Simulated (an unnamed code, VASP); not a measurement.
One calculation of SnSe2, two programs

INCAR

```
SYSTEM = SnSe2
  PREC = Accurate
  ENCUT = 520
  EDIFF = 1E-6
  ISMEAR = 0
  SIGMA = 0.1
  LREAL = .False.
  LASPH = .True.
  NELM = 60
  ALGO = Normal
  ISIF = 2
  LWAVE = .False.
  LCHARG = .False.
  GGA = PE
  NBANDS = 20
```

KPOINTS

```
regular mesh
0
Gamma
  6 6 4
  0 0 0
```

Contents of POSCAR:

```
SnSe2
1.0
    3.8109987000      0.0000000000      0.0000000000
   -1.9054993500      3.3004216900      0.0000000000
    0.0000000000      0.0000000000      6.1370000800
Sn Se
1 2
Direct
    0.0000000000      0.0000000000      0.0000000000
    0.3333333300      0.6666666700      0.2500000000
    0.6666666700      0.3333333300      0.7500000000
```

Input for the unnamed code:

```yaml
crystal:
  lattice:
    - [3.8109987, 0.0, 0.0]
    - [-1.90549935, 3.30042169, 0.0]
    - [0.0, 0.0, 6.13700008]
  atoms:
    - { symbol: Sn, position: [0.0, 0.0, 0.0] }
    - { symbol: Se, position: [0.33333333, 0.66666667, 0.25] }
    - { symbol: Se, position: [0.66666667, 0.33333333, 0.75] }
basis:
  ecutwfc: 420
kpoints:
  mp_grid: { grid: [6, 6, 4] }
hamiltonian:
  xc: pbe
scf:
  occupations: { method: gaussian, width: 0.1 }
  lower_state_search: "off"
output:
  forces: true
  stress: true
  eigenvalues: true
```

Alike in both runs: task single point; functional PBE; k mesh 6 × 6 × 4; occupations gaussian, width 0.1 eV; no spin polarisation.

|  | VASP | unnamed code |
| --- | --- | --- |
| version | VASP 6.6.1 | unnamed code |
| potentials or method | VASP PAW PBE potentials, release 64 (Sn_d, Se) | scalar-relativistic, plane waves, PAW |
| plane-wave cutoff (eV) | 520 | 420 |
| valence electrons in the cell | 26 | 46 |

```csv
,VASP,unnamed code,unnamed code less VASP
gap on the k mesh at the Fermi level (eV),0.82,0.83,+0.008
least direct gap on the mesh (eV),1.09,1.10,+0.011
pressure (GPa),5.4,5.3,-0.09
"traceless stress, the component that is largest in VASP (GPa)",0.79,0.78,-0.003
rms of the force components (eV/Å),0.343,0.335,-0.0075
```

Atom by atom the forces differ by 0.008 eV/Å (rms over components). The functional is the same, so the differences come from potentials, cutoffs and numerics. VASP's potentials hold 26 valence electrons a cell and the unnamed code's 46, so a difference there can come from the potentials and not from the codes.

How long it took:

|  | unnamed code | VASP |
| --- | --- | --- |
| wall time | 1.4 s | not given |
| run on | 1 thread | 1 core |
| processor | AMD EPYC 9R45 (Zen 5) | Intel Xeon 6975P-C (Granite Rapids) |
| launch command | `dft run input.yaml --threads 1 --pin off --max-ram 2560MiB --backend cpu --events-out ev --progress --plain --runs-dir out` | `mpirun -np 1 vasp_std > vasp.out` |

Each run was timed once on a host shared with other jobs, which can slow it. A time includes anything else that the run computed. The unnamed code was a development build. These times show the scale of the cost.
